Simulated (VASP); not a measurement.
# Ir: single point with PBE

Ir, a slab with vacuum:

```
CELL_PARAMETERS angstrom
2.70907 0.00000 0.00000
1.35453 2.34612 0.00000
0.00000 0.00000 16.00000
ATOMIC_POSITIONS crystal
Ir 0.00000 0.00000 0.50000
```

```
Program                : VASP 6.6.1
Task                   : single point
Functional             : PBE
Potentials or basis    : VASP PAW PBE potentials, release 64 (Ir)
Cutoff                 : 400 eV
k mesh                 : 8 × 8 × 1
Occupations            : gaussian, width 0.1 eV
Spin                   : no spin polarisation
Dipole correction      : yes
Further INCAR settings : ALGO = Normal; EDIFF = 1e-06; NBANDS = 10; NELMDL = -8
```

```json
{
  "Band gap on the k mesh": "zero (an odd number of electrons rules out a gap without spin polarisation)"
}
```

Levels at points of the mesh, in eV from the Fermi level:
```csv
k point,band 3,band 4,band 5,band 6,band 7,band 8
"(0.00, 0.00, 0.00)",-2.09,-1.78,0.89,0.89,1.70,6.00
"(0.50, 0.00, 0.00)",-0.12,0.09,2.32,2.81,7.69,8.43
```

Run time: 7.3 s on 1 thread of Intel Xeon 8481C, with other jobs on the host, peak memory 0.18 GiB.

Caveat: spin-orbit coupling is left out, which moves the levels of the heavy elements.
